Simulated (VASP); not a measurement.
# Ga (Fm-3m) in VASP: single point with LDA

Aim: the single point of Ga with LDA.

Everything below comes from runs of VASP 6.6.1. Logs are shortened: lines on timing, memory, paths and dates and some standing lists are left out, and cuts for length are marked.

## 1. The cell of the first run

Symmetry: Fm-3m, No. 225, cubic system. Conventional cell: a = 7.381 Å, b = 7.381 Å, c = 7.381 Å, α = 90.00°, β = 90.00°, γ = 90.00°.

## 2. Single point, LDA

The input, INCAR:

```
SYSTEM = Ga
PREC = Accurate
ENCUT = 500
EDIFF = 1E-6
ISMEAR = 1
SIGMA = 0.05
LREAL = .FALSE.
LASPH = .TRUE.
NELM = 120
ALGO = Normal
ISIF = 2
LWAVE = .FALSE.
LCHARG = .TRUE.
LELF = .TRUE.
LVHAR = .TRUE.
NBANDS = 12
GGA_COMPAT = .FALSE.
```

The input, KPOINTS:

```
Automatic mesh
0
G
  6 6 6
  0 0 0
```

The input, POSCAR:

```
Ga
1.0
    0.0000000000      3.6903230000      3.6903230000
    3.6903230000      0.0000000000      3.6903230000
    3.6903230000      3.6903230000      0.0000000000
Ga
1
Direct
    0.0000000000      0.0000000000      0.0000000000
```

Potentials or basis: VASP PAW LDA potentials, release 64 (Ga_d).

Launch:

```console
$ cat potpaw_LDA.64/Ga_d/POTCAR > POTCAR
$ mpirun -np 1 vasp_std > vasp.out
```

OUTCAR:

```text
SYSTEM = Ga
   PREC = Accurate
   ENCUT = 500
   EDIFF = 1E-6
   ISMEAR = 1
   LREAL = .FALSE.
   LASPH = .TRUE.
   NELM = 120
   ISIF = 2

 ion  position               nearest neighbor table
   1  0.000  0.000  0.000-

  LATTYP: Found a face centered cubic cell.
 ALAT       =     7.3806460000

  Lattice vectors:

 A1 = (   0.0000000000,   3.6903230000,   3.6903230000)
 A2 = (   3.6903230000,   0.0000000000,   3.6903230000)
 A3 = (   3.6903230000,   3.6903230000,   0.0000000000)

Analysis of symmetry for initial positions (statically):
=====================================================================
 Subroutine PRICEL returns:
 Original cell was already a primitive cell.

 Routine SETGRP: Setting up the symmetry group for a
 face centered cubic supercell.

 Subroutine GETGRP returns: Found 48 space group operations
 (whereof 48 operations were pure point group operations)
 out of a pool of 48 trial point group operations.

The static configuration has the point symmetry O_h .

Analysis of symmetry for dynamics (positions and initial velocities):
=====================================================================
 Subroutine PRICEL returns:
 Original cell was already a primitive cell.

 Routine SETGRP: Setting up the symmetry group for a
 face centered cubic supercell.

 Subroutine GETGRP returns: Found 48 space group operations
 (whereof 48 operations were pure point group operations)
 out of a pool of 48 trial point group operations.

The dynamic configuration has the point symmetry O_h .

 Subroutine INISYM returns: Found 48 space group operations
 (whereof 48 operations are pure point group operations),
 and found     1 'primitive' translations

----------------------------------------------------------------------------------------

                                     Primitive cell

  volume of cell :     100.5132

  direct lattice vectors                    reciprocal lattice vectors
     0.000000000  3.690323000  3.690323000    -0.135489495  0.135489495  0.135489495
     3.690323000  0.000000000  3.690323000     0.135489495 -0.135489495  0.135489495
     3.690323000  3.690323000  0.000000000     0.135489495  0.135489495 -0.135489495

  length of vectors
     5.218904836  5.218904836  5.218904836     0.234674689  0.234674689  0.234674689

  position of ions in fractional coordinates (direct lattice)
     0.000000000  0.000000000  0.000000000

  ion indices of the primitive-cell ions
   primitive index   ion index
                 1           1

----------------------------------------------------------------------------------------

 KPOINTS: Automatic mesh

Automatic generation of k-mesh.
 Grid dimensions read from file:
 generate k-points for:    6    6    6

 Generating k-lattice:

  Cartesian coordinates                     Fractional coordinates (reciprocal lattice)
    -0.022581583  0.022581583  0.022581583     0.166666667  0.000000000  0.000000000
     0.022581583 -0.022581583  0.022581583     0.000000000  0.166666667  0.000000000
     0.022581583  0.022581583 -0.022581583     0.000000000  0.000000000  0.166666667

  Length of vectors
     0.039112448  0.039112448  0.039112448

  Shift w.r.t. Gamma in fractional coordinates (k-lattice)
     0.000000000  0.000000000  0.000000000

 Subroutine IBZKPT returns following result:
 ===========================================

 Found     16 irreducible k-points:

 Following reciprocal coordinates:
            Coordinates               Weight
  0.000000  0.000000  0.000000      1.000000
  0.166667  0.000000  0.000000      8.000000
  0.333333  0.000000  0.000000      8.000000
  0.500000  0.000000  0.000000      4.000000
  0.166667  0.166667  0.000000      6.000000
  0.333333  0.166667  0.000000     24.000000
[... 8 lines left out ...]
 -0.333333  0.333333  0.166667     24.000000
 -0.333333  0.500000  0.166667     12.000000
   k-points           NKPTS =     16   k-points in BZ     NKDIM =     16   number of bands    NBANDS=     12
   number of dos      NEDOS =    301   number of ions     NIONS =      1
   total plane-waves  NPLWV =  64000
   dimension x,y,z NGX =    40 NGY =   40 NGZ =   40
   dimension x,y,z NGXF=    80 NGYF=   80 NGZF=   80
   ions per type =               1
   NGX,Y,Z   is equivalent  to a cutoff of  12.74, 12.74, 12.74 a.u.
   NGXF,Y,Z  is equivalent  to a cutoff of  25.48, 25.48, 25.48 a.u.
 SYSTEM =  Ga
   PREC   = accura    normal or accurate (medium, high low for compatibility)
   ISTART =      0    job   : 0-new  1-cont  2-samecut
   ICHARG =      2    charge: 1-file 2-atom 10-const
   ISPIN  =      1    spin polarized calculation?
   LNONCOLLINEAR =      F non collinear calculations
   LSORBIT =      F    spin-orbit coupling
   LASPH  =      T    aspherical Exc in radial PAW
   ENCUT  =  500.0 eV  36.75 Ry    6.06 a.u.   9.52  9.52  9.52*2*pi/ulx,y,z
   NELM   =    120;   NELMIN=  2; NELMDL= -5     # of ELM steps
   EDIFF  = 0.1E-05   stopping-criterion for ELM
   LREAL  =      F    real-space projection
   EDIFFG = 0.1E-04   stopping-criterion for IOM
   NSW    =      0    number of steps for IOM
   IBRION =     -1    ionic relax: 0-MD 1-quasi-New 2-CG
   NFREE  =      0    steps in history (QN), initial steepest desc. (CG)
   ISIF   =      2    stress and relaxation
   ISYM   =      2    0-nonsym 1-usesym 2-fastsym
   POTIM  = 0.5000    time-step for ionic-motion
   TEBEG  =    0.0;   TEEND  =   0.0 temperature during run
   PSTRESS=    0.0 pullay stress
   NELECT =      13.0000    total number of electrons
   NUPDOWN=      -1.0000    fix difference up-down
   EMIN   =  10.00;   EMAX   =-10.00  energy-range for DOS
   EFERMI =   0.00;   METHOD = LEGACY
   ISMEAR =     1;   SIGMA  =   0.05  broadening in eV -4-tet -1-fermi 0-gaus
   EFERMI_NEDOS =   21; number of points for ismear=-14 and -15
   IALGO  =     38    algorithm
   IMIX   =      4    mixing-type and parameters
     AMIX     =   0.40;   BMIX     =  1.00
     AMIX_MAG =   1.60;   BMIX_MAG =  1.00
  volume/ion in A,a.u.               =     100.51       678.30
  Fermi-wavevector in a.u.,A,eV,Ry     =   0.827907  1.564517  9.325842  0.685430
  Thomas-Fermi vector in A             =   1.940192
   LORBIT       =      0    0 simple, 1 ext, 2 COOP (PROOUT), +10 PAW based schemes
   GGA     = CA    functional components
   LHFCALC =     F    Hartree Fock is set to
   AEXX    =    0.0000 exact exchange contribution
   IVDW    =     0    specifies the selected vdW correction
   LEPSILON=     F    determine dielectric tensor
   LRPA    =     F    only Hartree local field effects (RPA)
 non-spin polarized calculation
 Methfessel and Paxton  Order N= 1 SIGMA  =   0.05
  energy-cutoff  :      500.00
  volume of cell :      100.51
 maximum number of plane-waves:      2637
 NGX is ok and might be reduce to    40
   NGX = 19   NGY = 19   NGZ = 19

 number of electron      13.0000010 magnetization

 Free energy of the ion-electron system (eV)
  ---------------------------------------------------
  ext. energy  EPLUGINS =         0.00000000
  ---------------------------------------------------
  free energy    TOTEN  =        -0.96238459 eV

  energy without entropy =       -0.96110894  energy(sigma->0) =       -0.96195937

 E-fermi :  -1.6128     XC(G=0):  -5.1434

 val. band max:       -1.6229116880   @ k =  -0.3333   0.3333   0.1667
 cond. band min:      -1.5866380003   @ k =  -0.3333   0.5000   0.1667
 fundamental gap:      0.0362736877
 Fermi energy:        -1.6127835475

 k-point     1 :       0.0000    0.0000    0.0000
  band No.  band energies     occupation
      1     -17.7342      2.00000
      2     -17.7342      2.00000
      3     -17.7342      2.00000
      4     -17.7338      2.00000
      5     -17.7338      2.00000
      6      -7.6570      2.00000
      7       0.2480      0.00000
      8       0.2480      0.00000
      9       0.2480      0.00000
     10       1.3132      0.00000
     11       5.1671      0.00000
     12       5.1671      0.00000

 k-point     2 :       0.1667    0.0000    0.0000
  band No.  band energies     occupation
      1     -17.7342      2.00000
      2     -17.7341      2.00000
      3     -17.7341      2.00000
      4     -17.7337      2.00000
      5     -17.7337      2.00000
      6      -7.5765      2.00000
      7      -0.6730     -0.00000
      8       0.1775      0.00000
      9       0.1775      0.00000
     10       2.1578      0.00000
     11       4.5545      0.00000
     12       5.3347      0.00000

 k-point     3 :       0.3333    0.0000    0.0000
  band No.  band energies     occupation
      1     -17.7341      2.00000
      2     -17.7341      2.00000
      3     -17.7340      2.00000
      4     -17.7335      2.00000
      5     -17.7335      2.00000
      6      -7.3991      2.00000
      7      -1.6629      2.05087
      8       0.0515      0.00000
      9       0.0515      0.00000
     10       2.5334      0.00000
     11       4.8842      0.00000
     12       5.0244      0.00000

 k-point     4 :       0.5000    0.0000    0.0000
  band No.  band energies     occupation
      1     -17.7341      2.00000
      2     -17.7341      2.00000
      3     -17.7340      2.00000
      4     -17.7333      2.00000
      5     -17.7333      2.00000
      6      -7.3003      2.00000
      7      -2.0535      2.00000
      8      -0.0053      0.00000
      9      -0.0053      0.00000
     10       2.4751      0.00000
     11       4.7983      0.00000
     12       4.7983      0.00000

 k-point     5 :       0.1667    0.1667    0.0000
  band No.  band energies     occupation
      1     -17.7343      2.00000
      2     -17.7340      2.00000
      3     -17.7340      2.00000
      4     -17.7339      2.00000
      5     -17.7337      2.00000
      6      -7.5498      2.00000
      7      -0.6730     -0.00000
      8       0.0096      0.00000
      9       0.0096      0.00000
     10       2.4728      0.00000
     11       4.1063      0.00000
     12       5.2314      0.00000
[... 108 lines left out ...]
      1     -17.7346      2.00000
      2     -17.7342      2.00000
      3     -17.7333      2.00000
      4     -17.7331      2.00000
      5     -17.7331      2.00000
      6      -7.1862      2.00000
      7      -1.8179      2.00000
      8      -0.5502      0.00000
      9      -0.5502      0.00000
     10       2.0586      0.00000
     11       2.9372      0.00000
     12       6.5466      0.00000

 k-point    14 :       0.5000    0.3333    0.1667
  band No.  band energies     occupation
      1     -17.7342      2.00000
      2     -17.7340      2.00000
      3     -17.7337      2.00000
      4     -17.7334      2.00000
      5     -17.7334      2.00000
      6      -7.2793      2.00000
      7      -1.5861      0.22390
      8      -0.7903     -0.00000
      9      -0.3052      0.00000
     10       3.3174      0.00000
     11       4.0192      0.00000
     12       4.2371      0.00000

 k-point    15 :      -0.3333    0.3333    0.1667
  band No.  band energies     occupation
      1     -17.7341      2.00000
      2     -17.7339      2.00000
      3     -17.7336      2.00000
      4     -17.7336      2.00000
      5     -17.7333      2.00000
      6      -7.2127      2.00000
      7      -1.6229      1.33517
      8      -1.0720     -0.00000
      9      -0.4634      0.00000
     10       3.4067      0.00000
     11       3.9414      0.00000
     12       4.9951      0.00000

 k-point    16 :      -0.3333    0.5000    0.1667
  band No.  band energies     occupation
      1     -17.7342      2.00000
      2     -17.7340      2.00000
      3     -17.7335      2.00000
      4     -17.7335      2.00000
      5     -17.7331      2.00000
      6      -7.1829      2.00000
      7      -1.5866      0.23516
      8      -0.9881     -0.00000
      9      -0.7445     -0.00000
     10       2.8784      0.00000
     11       3.8286      0.00000
     12       5.5682      0.00000

------------------------ aborting loop because EDIFF is reached ----------------------------------------

  FORCE on cell =-STRESS in cart. coord.  units (eV):
  Direction    XX          YY          ZZ          XY          YZ          ZX
  --------------------------------------------------------------------------------------
  -------------------------------------------------------------------------------------
  Total       -1.1617187     -1.1617187     -1.1617187      0.0000000      0.0000000      0.0000000
  in kB      -18.5177598    -18.5177598    -18.5177598      0.0000000      0.0000000      0.0000000
  external PRESSURE =     -18.5177598 kB  Pullay stress =       0.0000000 kB

 VOLUME and BASIS-vectors are now :
 -----------------------------------------------------------------------------
  energy-cutoff  :      500.00
  volume of cell :      100.51
      direct lattice vectors                 reciprocal lattice vectors
     0.000000000  3.690323000  3.690323000    -0.135489495  0.135489495  0.135489495
     3.690323000  0.000000000  3.690323000     0.135489495 -0.135489495  0.135489495
     3.690323000  3.690323000  0.000000000     0.135489495  0.135489495 -0.135489495

 POSITION                                       TOTAL-FORCE (eV/Angst)
 -----------------------------------------------------------------------------------
      0.00000      0.00000      0.00000         0.000000      0.000000      0.000000
 -----------------------------------------------------------------------------------
    total drift:                               -0.000000      0.000000     -0.000000

  FREE ENERGIE OF THE ION-ELECTRON SYSTEM (eV)
  ---------------------------------------------------
  free  energy   TOTEN  =        -0.9623845937 eV

  energy  without entropy=       -0.9611089376  energy(sigma->0) =       -0.96195937
```

Run time: 8.4 s. Hardware: 1 thread of Intel Xeon 6975P-C (Granite Rapids), shared host; peak memory 0.18 GiB.

Results:

* Free energy: -0.9624 eV
* Pressure: -1.9 GPa
